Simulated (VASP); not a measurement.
Input of a VASP 6.6.1 run:

File INCAR:

```
SYSTEM = Mo2W3
ALGO = Normal ; EDIFF = 1E-6
ENCUT = 500 ; GGA = PE
GGA_COMPAT = .FALSE. ; ISIF = 2
ISMEAR = 0 ; LASPH = .TRUE.
LCHARG = .FALSE. ; LREAL = .FALSE.
LWAVE = .FALSE. ; NBANDS = 43
NELM = 120 ; PREC = Accurate
SIGMA = 0.1
```

KPOINTS

```
k-points
0
G
  6 6 6
  0 0 0
```

File POSCAR:

```
Mo2W3
1.0
    2.2403530174      1.2934684177      4.5984995882
   -2.2403530174      1.2934684177      4.5984995882
    0.0000000000     -2.5869368353      4.5984995882
Mo W
2 3
Direct
    0.6000776292      0.6000776292      0.6000776292
    0.3999223708      0.3999223708      0.3999223708
    0.2000606484      0.2000606484      0.2000606484
    0.0000000000      0.0000000000      0.0000000000
    0.7999393516      0.7999393516      0.7999393516
```

Potentials or basis: VASP PAW PBE potentials, release 64 (Mo_sv, W_sv).

Command:

```sh
$ cat potpaw_PBE.64/Mo_sv/POTCAR potpaw_PBE.64/W_sv/POTCAR > POTCAR
$ mpirun -np 1 vasp_std > vasp.out
```

Question: Predict the largest force.

Answer: 0.059 eV/Å.

Question: Estimate the band gap on the k mesh.

Answer: Zero (bands 35 and 36 overlap by 2.87 eV).

Forces on the atoms (eV/Å):
```
Mo   0.000  0.000 -0.010
Mo   0.000  0.000  0.010
W    0.000  0.000  0.059
W    0.000  0.000  0.000
W    0.000  0.000 -0.059
```

Caveat: spin-orbit coupling is left out, which moves the levels of the heavy elements.

Cost: the PBE single point behind this (5 atoms in its input) took 2 min (wall time) on one MPI rank of Intel Xeon (Emerald Rapids). The host was shared with other jobs, which can slow a run.
